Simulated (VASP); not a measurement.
# Fe (Pm-3m) in VASP: a series of runs, part 2 of 2

VASP 6.6.1.

## Step 3: Single point, RPBE (volume scaled by 0.96)

Contents of INCAR:

```
SYSTEM = Fe
PREC = Accurate
ENCUT = 600
EDIFF = 1E-6
ISMEAR = -1
SIGMA = 0.1
LREAL = .FALSE.
LASPH = .TRUE.
NELM = 120
ALGO = Normal
ISIF = 2
LWAVE = .FALSE.
LCHARG = .FALSE.
GGA = RP
NBANDS = 14
GGA_COMPAT = .FALSE.
```

Contents of KPOINTS:

```
regular mesh
0
G
  15 15 15
  0 0 0
```

Contents of POSCAR:

```
Fe
1.0
    2.2570722156      0.0000000000      0.0000000000
    0.0000000000      2.2570722156      0.0000000000
    0.0000000000      0.0000000000      2.2570722156
Fe
1
Direct
    0.0000000000      0.0000000000      0.0000000000
```

Potentials or basis: VASP PAW PBE potentials, release 64 (Fe_sv).

Run with:

```bash
$ cat potpaw_PBE.64/Fe_sv/POTCAR > POTCAR
$ mpirun -np 1 vasp_std > vasp.out
```

OUTCAR:

```text
SYSTEM = Fe
   PREC = Accurate
   ENCUT = 600
   EDIFF = 1E-6
   ISMEAR = -1
   LREAL = .FALSE.
   LASPH = .TRUE.
   NELM = 120
   ISIF = 2
   GGA = RP

 ion  position               nearest neighbor table
   1  0.000  0.000  0.000-

  LATTYP: Found a simple cubic cell.
 ALAT       =     2.2570722156

  Lattice vectors:

 A1 = (   2.2570722156,   0.0000000000,   0.0000000000)
 A2 = (   0.0000000000,   2.2570722156,   0.0000000000)
 A3 = (   0.0000000000,   0.0000000000,   2.2570722156)

Analysis of symmetry for initial positions (statically):
=====================================================================
 Subroutine PRICEL returns:
 Original cell was already a primitive cell.

 Routine SETGRP: Setting up the symmetry group for a
 simple cubic supercell.

 Subroutine GETGRP returns: Found 48 space group operations
 (whereof 48 operations were pure point group operations)
 out of a pool of 48 trial point group operations.

The static configuration has the point symmetry O_h .

Analysis of symmetry for dynamics (positions and initial velocities):
=====================================================================
 Subroutine PRICEL returns:
 Original cell was already a primitive cell.

 Routine SETGRP: Setting up the symmetry group for a
 simple cubic supercell.

 Subroutine GETGRP returns: Found 48 space group operations
 (whereof 48 operations were pure point group operations)
 out of a pool of 48 trial point group operations.

The dynamic configuration has the point symmetry O_h .

 Subroutine INISYM returns: Found 48 space group operations
 (whereof 48 operations are pure point group operations),
 and found     1 'primitive' translations

----------------------------------------------------------------------------------------

                                     Primitive cell

  volume of cell :      11.4984
[... 107 lines left out ...]
     AMIX_MAG =   1.60;   BMIX_MAG =  1.00
  volume/ion in A,a.u.               =      11.50        77.59
  Fermi-wavevector in a.u.,A,eV,Ry     =   1.827691  3.453835 45.449627  3.340453
  Thomas-Fermi vector in A             =   2.882738
   LORBIT       =      0    0 simple, 1 ext, 2 COOP (PROOUT), +10 PAW based schemes
   GGA     = RP    functional components
   LHFCALC =     F    Hartree Fock is set to
   AEXX    =    0.0000 exact exchange contribution
   IVDW    =     0    specifies the selected vdW correction
   LEPSILON=     F    determine dielectric tensor
   LRPA    =     F    only Hartree local field effects (RPA)
 non-spin polarized calculation
  energy-cutoff  :      600.00
  volume of cell :       11.50
 maximum number of plane-waves:       397
 NGX is ok and might be reduce to    18
   NGX =  9   NGY =  9   NGZ =  9

 number of electron      16.0000023 magnetization

 Free energy of the ion-electron system (eV)
  ---------------------------------------------------
  ext. energy  EPLUGINS =         0.00000000
  ---------------------------------------------------
  free energy    TOTEN  =        -6.71082961 eV

  energy without entropy =       -6.63573685  energy(sigma->0) =       -6.67328323

 E-fermi :  12.2844     XC(G=0): -13.4209

 val. band max:       12.2809498618   @ k =   0.4000   0.2667   0.2000
 cond. band min:      12.2854650811   @ k =   0.2667   0.0667   0.0000
 fundamental gap:      0.0045152192
 Fermi energy:        12.2844118140

 k-point     1 :       0.0000    0.0000    0.0000
  band No.  band energies     occupation
      1     -75.0355      2.00000
      2     -40.6480      2.00000
      3     -40.6480      2.00000
      4     -40.6480      2.00000
      5       3.8514      2.00000
      6       8.4064      2.00000
      7       8.4064      2.00000
      8      13.2885      0.00009
      9      13.2885      0.00009
     10      13.2885      0.00009
     11      32.9529      0.00000
     12      32.9529      0.00000
     13      32.9529      0.00000
     14      37.1417      0.00000
[... 377 lines left out ...]
      1     -74.9296      2.00000
      2     -41.1257      2.00000
      3     -40.8312      2.00000
      4     -40.5856      2.00000
      5       7.6258      2.00000
      6       9.2659      2.00000
      7      10.3481      2.00000
      8      12.1332      1.63863
      9      12.3533      0.66841
     10      12.8580      0.00643
     11      21.8348      0.00000
     12      29.2524      0.00000
     13      37.6498      0.00000
     14      39.0143      0.00000

 [... further k-points ...]
[... 5 lines left out ...]
  --------------------------------------------------------------------------------------
  -------------------------------------------------------------------------------------
  Total        0.3434591      0.3434591      0.3434591     -0.0000000     -0.0000000      0.0000000
  in kB       47.8574133     47.8574133     47.8574133     -0.0000000     -0.0000000      0.0000000
  external PRESSURE =      47.8574133 kB  Pullay stress =       0.0000000 kB

 VOLUME and BASIS-vectors are now :
 -----------------------------------------------------------------------------
  energy-cutoff  :      600.00
  volume of cell :       11.50
      direct lattice vectors                 reciprocal lattice vectors
     2.257072216  0.000000000  0.000000000     0.443051841  0.000000000  0.000000000
     0.000000000  2.257072216  0.000000000     0.000000000  0.443051841  0.000000000
     0.000000000  0.000000000  2.257072216     0.000000000  0.000000000  0.443051841

 POSITION                                       TOTAL-FORCE (eV/Angst)
 -----------------------------------------------------------------------------------
      0.00000      0.00000      0.00000         0.000000      0.000000      0.000000
 -----------------------------------------------------------------------------------
    total drift:                                0.000000      0.000000      0.000000

  FREE ENERGIE OF THE ION-ELECTRON SYSTEM (eV)
  ---------------------------------------------------
  free  energy   TOTEN  =        -6.7108296109 eV

  energy  without entropy=       -6.6357368541  energy(sigma->0) =       -6.67328323
```

stdout:

```text
POSCAR found type information on POSCAR Fe
 POSCAR found :  1 types and       1 ions
 scaLAPACK will be used
 -----------------------------------------------------------------------------
|                                                                             |
|                                                                             |
|     You enforced a specific xc type in the INCAR file but a different       |
|     I HOPE YOU KNOW WHAT YOU ARE DOING!                                     |
|                                                                             |
 -----------------------------------------------------------------------------

 LDA part: xc-table for (Slater+PW92), standard interpolation
 POSCAR, INCAR and KPOINTS ok, starting setup
 FFT: planning ... GRIDC
 FFT: planning ... GRID_SOFT
 FFT: planning ... GRID
 WAVECAR not read
 entering main loop
```

It took 12 s on 1 thread of Intel Xeon Platinum 8375C at 2.90GHz (Ice Lake), shared host; peak memory 0.13 GiB.

What came out:

| Quantity | Value |
| --- | --- |
| Free energy | -6.7108 eV |
| Pressure | 4.8 GPa |
| Band gap on the k mesh | zero (band 8 reaches 14.37 eV, above the bottom of band 9 at 11.60 eV) |

Caveat: the cell differs from its parent crystal (volume scaled by 0.96); the PAW data sets were made with another functional, which shifts forces and pressure a little; the run has no spin polarisation.

## Step 4: Single point, RPBE

This run uses another cell than the first one, of 11.98 Å³/atom, 0.942 times its volume.

Contents of INCAR:

```
SYSTEM = Fe
PREC = Accurate ; ENCUT = 600
EDIFF = 1E-6 ; ISMEAR = -1
SIGMA = 0.1 ; LREAL = .FALSE.
LASPH = .TRUE. ; NELM = 120
ALGO = Normal ; ISIF = 2
LWAVE = .FALSE. ; LCHARG = .TRUE.
GGA = RP ; LELF = .TRUE.
LVHAR = .TRUE. ; NBANDS = 10
GGA_COMPAT = .FALSE.
```

Contents of KPOINTS:

```
regular mesh
0
G
  22 22 22
  0 0 0
```

Contents of POSCAR:

```
Fe
1.0
    2.2879948557      0.0000000000      0.0000000000
    0.0000000000      2.2879948557      0.0000000000
    0.0000000000      0.0000000000      2.2879948557
Fe
1
Direct
    0.0000000000      0.0000000000      0.0000000000
```

Potentials or basis: VASP PAW PBE potentials, release 64 (Fe).

Run with:

```bash
$ cat potpaw_PBE.64/Fe/POTCAR > POTCAR
$ mpirun -np 1 vasp_std > vasp.out
```

OUTCAR:

```text
SYSTEM = Fe
   PREC = Accurate
   ENCUT = 600
   EDIFF = 1E-6
   ISMEAR = -1
   LREAL = .FALSE.
   LASPH = .TRUE.
   NELM = 120
   ISIF = 2
   GGA = RP

 ion  position               nearest neighbor table
   1  0.000  0.000  0.000-

  LATTYP: Found a simple cubic cell.
 ALAT       =     2.2879948557

  Lattice vectors:

 A1 = (   2.2879948557,   0.0000000000,   0.0000000000)
 A2 = (   0.0000000000,   2.2879948557,   0.0000000000)
 A3 = (   0.0000000000,   0.0000000000,   2.2879948557)

[... 480 lines left out ...]
      2       2.1468      2.00000
      3       2.2566      2.00000
      4       6.3080      0.00262
      5       6.4339      0.00074
      6       6.4806      0.00047
      7      23.4136      0.00000
      8      23.9908      0.00000
      9      26.7727      0.00000
     10      30.7192      0.00000

 [... further k-points ...]
[... 5 lines left out ...]
  --------------------------------------------------------------------------------------
  -------------------------------------------------------------------------------------
  Total       -0.0619960     -0.0619960     -0.0619960      0.0000000      0.0000000      0.0000000
  in kB       -8.2929578     -8.2929578     -8.2929578      0.0000000      0.0000000      0.0000000
  external PRESSURE =      -8.2929578 kB  Pullay stress =       0.0000000 kB

 VOLUME and BASIS-vectors are now :
 -----------------------------------------------------------------------------
  energy-cutoff  :      600.00
  volume of cell :       11.98
      direct lattice vectors                 reciprocal lattice vectors
     2.287994856  0.000000000  0.000000000     0.437063920  0.000000000  0.000000000
     0.000000000  2.287994856  0.000000000     0.000000000  0.437063920  0.000000000
     0.000000000  0.000000000  2.287994856     0.000000000  0.000000000  0.437063920

 POSITION                                       TOTAL-FORCE (eV/Angst)
 -----------------------------------------------------------------------------------
      0.00000      0.00000      0.00000         0.000000      0.000000      0.000000
 -----------------------------------------------------------------------------------
    total drift:                               -0.000000      0.000000      0.000000

  FREE ENERGIE OF THE ION-ELECTRON SYSTEM (eV)
  ---------------------------------------------------
  free  energy   TOTEN  =        -6.6437992249 eV

  energy  without entropy=       -6.5631489238  energy(sigma->0) =       -6.60347407
```

It took 31 s on 1 thread of Intel Xeon 6975P-C, shared host; peak memory 0.16 GiB.

Results:

| Item | Value |
| --- | --- |
| Free energy | -6.6438 eV |
| Pressure | -0.8 GPa |
| Band gap on the k mesh | zero (band 4 reaches 7.69 eV, above the bottom of band 5 at 5.04 eV) |

Levels at points of the mesh, in eV from the Fermi level:
```csv
k point,band 2,band 3,band 4,band 5,band 6,band 7
"(0.00, 0.00, 0.00)",-3.64,-3.64,0.93,0.93,0.93,20.39
"(0.50, 0.00, 0.00)",-3.03,-1.17,-0.58,-0.58,1.07,5.57
"(0.50, 0.50, 0.00)",-2.47,-0.26,-0.26,1.96,5.74,5.74
"(0.50, 0.50, 0.50)",-3.32,-3.32,2.04,2.04,12.79,13.35
```

Caveat: the PAW data sets were made with another functional, which shifts forces and pressure a little; the run has no spin polarisation. Spin polarisation is off, so any magnetic state and its effect on volume and gap are missing.

## Step 5: Summary

| task | potentials or basis | cell | k mesh | second run | gap on the mesh (eV) | pressure (GPa) |
| --- | --- | --- | --- | --- | --- | --- |
| relaxation of cell and atoms | VASP PAW PBE potentials, release 64 (Fe_sv) | relaxed from a = 2.334 Å, 1 atom | 13 × 13 × 13 | valence_matched | none | 0.1 |
| single point | VASP PAW PBE potentials, release 64 (Fe_sv) | a = 2.257 Å, 1 atom | 15 × 15 × 15 | valence_matched | none | 4.8 |
| single point | VASP PAW PBE potentials, release 64 (Fe) | a = 2.288 Å, 1 atom | 22 × 22 × 22 | - | none | -0.8 |

Alike in all rows: level RPBE; no spin polarisation; cutoff (eV) 600; smearing fermi-dirac 0.1 eV.

Caveats: the PAW data sets were made with another functional, which shifts forces and pressure a little; the run has no spin polarisation.

Absolute energies hang on the potentials; compare differences alone.
